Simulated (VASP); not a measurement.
Input of a VASP 6.6.1 run:

The input INCAR:

```
SYSTEM = NiO2
  PREC = Accurate
  ENCUT = 700
  EDIFF = 1E-6
  ISMEAR = 0
  SIGMA = 0.05
  LREAL = .FALSE.
  LASPH = .TRUE.
  NELM = 120
  ALGO = Normal
  ISIF = 2
  LWAVE = .FALSE.
  LCHARG = .FALSE.
  GGA = PS
  NBANDS = 22
  GGA_COMPAT = .FALSE.
```

The input KPOINTS:

```
Automatic mesh
0
G
  12 12 6
  0 0 0
```

POSCAR

```
NiO2
1.0
    2.8419904474      0.0000000000      0.0000000000
   -1.4209952237      2.4612359247      0.0000000000
    0.0000000000      0.0000000000      4.7717019612
Ni O
1 2
Direct
    0.0000000000      0.0000000000      0.5000000000
    0.6666666667      0.3333333333      0.6876599244
    0.3333333333      0.6666666667      0.3123400756
```

Potentials or basis: VASP PAW PBE potentials, release 64 (Ni_sv_GW, O).

Launch:

```sh
$ cat potpaw_PBE.64/Ni_sv_GW/POTCAR potpaw_PBE.64/O/POTCAR > POTCAR
$ mpirun -np 1 vasp_std > vasp.out
```

Task: Predict the largest force.

Result: 0.236 eV/Å.

Task: What does it give for the pressure?

Result: -3.4 GPa.

Task: Estimate the band gap on the k mesh.

Result: 0.94 eV (least direct gap 1.23 eV).

Forces on the atoms (eV/Å):
```
Ni   0.000  0.000  0.000
O    0.000  0.000  0.236
O    0.000  0.000 -0.236
```

Caveat: the stress differs along the axes, from -6 to 2 GPa; the PAW data sets were made with another functional, which shifts forces and pressure a little; the run has no spin polarisation. A k mesh can miss the band edges.

Cost: the PBEsol single point behind this (3 atoms in its input) took 2.2 min of wall time on one MPI rank of Intel Xeon Platinum 8488C (Sapphire Rapids). The host was shared, so the time is rough.
